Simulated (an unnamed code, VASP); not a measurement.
# Ga2AsP: VASP beside the unnamed code

```xyz
4
Lattice="3.9703 0.0000 0.0000 0.0000 3.9703 0.0000 0.0000 0.0000 5.6082" Properties=species:S:1:pos:R:3 pbc="T T T"
P     0.0000    0.0000    0.0000
Ga    0.0000    1.9851    4.2539
Ga    1.9851    0.0000    1.3542
As    1.9851    1.9851    2.8041
```

Alike in both runs: task single point; functional r2SCAN; k mesh 6 × 6 × 4; no spin polarisation.

```csv
,VASP,unnamed code
version,VASP 6.6.1,unnamed code
potentials or method,"VASP PAW PBE potentials, release 64 (P, Ga_d, As)","plane waves, PAW"
plane-wave cutoff (eV),520,500
occupations,"gaussian, width 0.01 eV",fixed
valence electrons in the cell,36,46
```

The unnamed code gave:

* gap on the k mesh at the Fermi level (eV): 1.35
* pressure (GPa): -2.2
* rms of the force components (eV/Å): 0.004

**Question.** What did VASP give for the same quantities?

**Answer.** gap on the k mesh at the Fermi level (eV): 1.33; pressure (GPa): -2.2; rms of the force components (eV/Å): 0.005.

VASP's potentials were made for PBE, not for r2SCAN. VASP's potentials hold 36 valence electrons a cell and the unnamed code's 46, so a difference there can come from the potentials and not from the codes.

Run times:

|  | VASP | unnamed code |
| --- | --- | --- |
| wall time | not given | 7.7 s |
| run on | 1 core | 2 threads |
| processor | Intel Xeon 6975P-C (Granite Rapids) | Arm Neoverse V2 |
| launch command | `mpirun -np 1 vasp_std > vasp.out` | `dft run input.yaml --threads 2 --pin off --max-ram 2764MiB --backend cpu --events-out ev --progress --plain --runs-dir out` |

Each run was timed once on a host shared with other jobs, which can slow it. A run may also have computed things that aren't shown. The unnamed code was a development build. These times show the scale of the cost.
